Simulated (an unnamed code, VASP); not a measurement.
# Two plane-wave programs on MoSe3

```
Mo Se
1.0
     4.82180    0.00000    0.00000
     0.00000    4.82180    0.00000
     0.00000    0.00000    4.82180
Mo Se
1 3
Direct
  0.00000 0.00000 0.00000
  0.00000 0.00000 0.50000
  0.00000 0.50000 0.00000
  0.50000 0.00000 0.00000
```

Alike in both runs: task relaxation of cell and atoms; functional PBE; k mesh 10 × 10 × 10; occupations gaussian, width 0.1 eV; no spin polarisation; Hubbard terms Mo d U = 4.38 eV.

|  | VASP | unnamed code |
| --- | --- | --- |
| version | VASP 6.6.1 | unnamed code |
| potentials or method | VASP PAW PBE potentials, release 64 (Mo_sv, Se) | scalar-relativistic, plane waves, PAW |
| plane-wave cutoff (eV) | 600 | 420 |
| valence electrons in the cell | 32 | 62 |

The unnamed code gave:

- gap on the k mesh at the Fermi level, each at its own relaxed structure (eV): none
- relaxed volume (Å³/atom): 30.23
- relaxed length of the cell vector where the two differ most in proportion (Å): 4.945

What did VASP give for the same quantities?

gap on the k mesh at the Fermi level, each at its own relaxed structure (eV): none; relaxed volume (Å³/atom): 30.66; relaxed length of the cell vector where the two differ most in proportion (Å): 4.968.

The programs project onto different local orbitals, so the same U acts differently, and such runs can settle in different states. A gap of «none» marks a metal or a gap that the smearing closes. VASP's potentials hold 32 valence electrons a cell and the unnamed code's 62, so a difference there can come from the potentials and not from the codes. The unnamed code's warnings: filled band counts differ across k points.

Cost of the runs:

- unnamed code: 42 s of wall time on 1 thread of an Intel Xeon Platinum 8559C (Emerald Rapids), started by `dft run input.yaml --threads 1 --pin off --max-ram 2560MiB --backend cpu --events-out ev --progress --plain --runs-dir out`.

Each run was timed once on a shared host, so it is rough. The unnamed code's time covers its whole relaxation, of 5 steps. The unnamed code was a development build. These times show the scale of the cost.
